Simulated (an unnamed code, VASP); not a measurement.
One calculation of AlBSb2, two programs

Contents of POSCAR:

```
AlBSb2
1.0
    4.0064826178      0.0000000000      0.0000000000
    0.0000000000      4.0064826178      0.0000000000
    0.0000000000      0.0000000000      5.8800652909
B Sb Al
1 2 1
Direct
    0.0000000000      0.0000000000      0.0000000000
    0.0000000000      0.5000000000      0.2148476448
    0.5000000000      0.0000000000      0.7851523552
    0.5000000000      0.5000000000      0.5000000000
```

The input INCAR.step1:

```
SYSTEM = AlBSb2
PREC = Accurate
ENCUT = 520
EDIFF = 1E-5
ISMEAR = -1
SIGMA = 0.02
LREAL = .False.
LASPH = .True.
NELM = 60
ALGO = Normal
ISIF = 2
LWAVE = .True.
LCHARG = .False.
NBANDS = 16
GGA = PE
```

The input INCAR.step2:

```
SYSTEM = AlBSb2
PREC = Accurate
ENCUT = 520
EDIFF = 1E-7
ISMEAR = -1
SIGMA = 0.02
LREAL = .False.
LASPH = .True.
NELM = 60
ALGO = Normal
ISIF = 2
LWAVE = .False.
LCHARG = .False.
GGA = PE
LHFCALC = .True.
HFSCREEN = 0.2079
PRECFOCK = Normal
NBANDS = 16
ISTART = 1
```

KPOINTS

```
regular mesh
0
Gamma
  4 4 4
  0 0 0
```

Input for the unnamed code:

```yaml
crystal:
  lattice:
    - [4.0064826178, 0.0, 0.0]
    - [0.0, 4.0064826178, 0.0]
    - [0.0, 0.0, 5.8800652909]
  atoms:
    - { symbol: B, position: [0.0, 0.0, 0.0] }
    - { symbol: Sb, position: [0.0, 0.5, 0.2148476448] }
    - { symbol: Al, position: [0.5, 0.5, 0.5] }
    - { symbol: Sb, position: [0.5, 0.0, 0.7851523552] }
kpoints:
  mp_grid: { grid: [4, 4, 4] }
  band_path:
    path:
      - [0.0, 0.0, 0.0]
      - [0.0, 0.5, 0.0]
      - [0.5, 0.5, 0.0]
      - [0.0, 0.0, 0.5]
      - [0.0, 0.5, 0.5]
      - [0.5, 0.5, 0.5]
    npoints: 1
hamiltonian:
  xc: hse06
scf:
  occupations: { method: fermi_dirac, width: 0.02 }
  n_extra_bands: 5
output:
  forces: true
  stress: true
  eigenvalues: true
```

Alike in both runs: task single point; functional HSE06; k mesh 4 × 4 × 4; occupations fermi-dirac, width 0.02 eV; no spin polarisation.

|  | VASP | unnamed code |
| --- | --- | --- |
| version | VASP 6.6.1 | unnamed code |
| potentials or method | VASP PAW PBE potentials, release 64 (B, Sb, Al) | plane waves, PAW |
| plane-wave cutoff (eV) | 520 | 420 |
| valence electrons in the cell | 16 | 36 |

```csv
,VASP,unnamed code,unnamed code less VASP
pressure (GPa),-1.2,-0.6,+0.58
rms of the force components (eV/Å),0.035,0.043,+0.0081
```

VASP's potentials hold 16 valence electrons a cell and the unnamed code's 36, so a difference there can come from the potentials and not from the codes. The unnamed code's warnings: stress exchange threshold loose, stress scf threshold loose.

Neither program's run includes spin-orbit coupling.
